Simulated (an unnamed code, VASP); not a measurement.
**One calculation of SnO, two programs**

Contents of INCAR:

```
PREC     = Accurate       # precision mode
ENCUT    = 1000           # plane-wave cutoff, eV
EDIFF    = 1E-6           # SCF threshold, eV
ISMEAR   = 0              # smearing method
SIGMA    = 0.05           # smearing width, eV
LREAL    = F              # projectors in reciprocal space
LASPH    = T              # aspherical terms in the spheres
NELM     = 120            # most SCF steps
ALGO     = Normal         # electronic algorithm
ISIF     = 2              # what is computed and relaxed
LWAVE    = F              # write WAVECAR
LCHARG   = F              # write CHGCAR
LDIPOL   = T            
IDIPOL   = 3            
DIPOL    = 0.5 0.5 0.403
GGA      = PE             # functional
IVDW     = 12             # dispersion correction
NBANDS   = 50             # bands
GGA_COMPAT= F            
NELMDL   = -8
```

The input KPOINTS:

```
Automatic mesh
0
Gamma
  7 7 1
```

The input POSCAR:

```
SnO
1.0
    3.8201636883      0.0000000000      0.0000000000
    0.0000000000      3.8201636883      0.0000000000
    0.0000000000      0.0000000000     22.2260802162
Sn O
4 4
Direct
    0.7500000000      0.2500000000      0.2024648501
    0.2500000000      0.7500000000      0.3087831971
    0.2500000000      1.0000000000      0.4977503906
    0.7500000000      0.5000000000      0.6040687375
    0.2500000000      0.2500000000      0.2556240236
    0.7500000000      0.7500000000      0.2556240236
    0.7500000000      1.0000000000      0.5509095640
    0.2500000000      0.5000000000      0.5509095640
```

Input for the unnamed code:

```yaml
crystal:
  lattice:
    - [3.8201636883, 0.0, 0.0]
    - [0.0, 3.8201636883, 0.0]
    - [0.0, 0.0, 22.2260802162]
  atoms:
    - { symbol: Sn, position: [0.75, 0.25, 0.2024648501] }
    - { symbol: O, position: [0.25, 0.25, 0.2556240236] }
    - { symbol: O, position: [0.75, 0.75, 0.2556240236] }
    - { symbol: Sn, position: [0.25, 0.75, 0.3087831971] }
    - { symbol: Sn, position: [0.25, 1.0, 0.4977503906] }
    - { symbol: O, position: [0.75, 1.0, 0.550909564] }
    - { symbol: O, position: [0.25, 0.5, 0.550909564] }
    - { symbol: Sn, position: [0.75, 0.5, 0.6040687375] }
basis:
  ecutwfc: 420
kpoints:
  mp_grid: { grid: [7, 7, 1] }
hamiltonian:
  xc: pbe
  pseudopotentials: { kind: paw, paw: { folder: soft_1 } }
  dispersion: d3bj
scf:
  occupations: { method: gaussian, width: 0.05 }
output:
  forces: true
  eigenvalues: true
efield:
  axis: 3
  dipole_correction: true
  ramp_width: 0.04
```

Alike in both runs: task single point; functional PBE; dispersion D3(BJ); k mesh 7 × 7 × 1; occupations gaussian, width 0.05 eV; no spin polarisation.

|  | VASP | unnamed code |
| --- | --- | --- |
| version | VASP 6.6.1 | unnamed code |
| potentials or method | VASP PAW PBE potentials, release 64 (Sn_d, O_h) | scalar-relativistic, plane waves, PAW |
| plane-wave cutoff (eV) | 1000 | 420 |
| valence electrons in the cell | 80 | 80 |

|  | VASP | unnamed code | unnamed code less VASP |
| --- | --- | --- | --- |
| gap on the k mesh at the Fermi level (eV) | 2.44 | 2.45 | +0.007 |
| least direct gap on the mesh (eV) | 2.56 | 2.60 | +0.041 |
| rms of the force components (eV/Å) | 0.033 | 0.013 | -0.0195 |

Time and hardware:

- unnamed code: 13 s of wall time on 2 threads of an Arm Neoverse V2, started by `dft run input.yaml --threads 2 --pin off --max-ram 6144MiB --backend cpu --events-out ev --progress --plain --runs-dir out`.

Each time is that of a single run on a shared host, so it is rough. A time includes anything else that the run computed. The unnamed code was a development build.
